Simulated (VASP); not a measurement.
A run of VASP 6.6.1 is set up as follows.

The input INCAR:

```
SYSTEM = Ca
ALGO = Normal
EDIFF = 1E-8
ENCUT = 400
GGA = PS
GGA_COMPAT = .FALSE.
ISIF = 2
ISMEAR = -1
LASPH = .TRUE.
LCHARG = .FALSE.
LEFG = .TRUE.
LREAL = .FALSE.
LWAVE = .FALSE.
NBANDS = 11
NELM = 120
PREC = Accurate
SIGMA = 0.05
```

The input KPOINTS:

```
k-points
0
G
  11 11 11
  0 0 0
```

POSCAR

```
Ca
1.0
    0.0279420000      2.8081710000      2.8081710000
    2.8081710000      0.0279420000      2.8081710000
    2.8081710000      2.8081710000      0.0279420000
Ca
1
Direct
    0.0000000000      0.0000000000      0.0000000000
```

Potentials or basis: VASP PAW PBE potentials, release 64 (Ca_sv).

Launch:

```console
$ cat potpaw_PBE.64/Ca_sv/POTCAR > POTCAR
$ mpirun -np 1 vasp_std > vasp.out
```

(1) What does it give for the pressure?

(2) Predict the band gap on the k mesh.

Results:

(1) -1.2 GPa.

(2) zero (bands 5 and 6 overlap by 0.37 eV).

Caveat: the cell differs from its parent crystal (equal xy, yz and zx shear strains of +1 %); without QUAD_EFG the Cq values of the log hold for a quadrupole moment of 1 mb, not for the nuclei; the PAW data sets were made with another functional, which shifts forces and pressure a little.

Timing: the VASP run behind this took 59 s on one MPI rank of Intel Xeon 8481C. The host was shared with other jobs, which can slow a run.
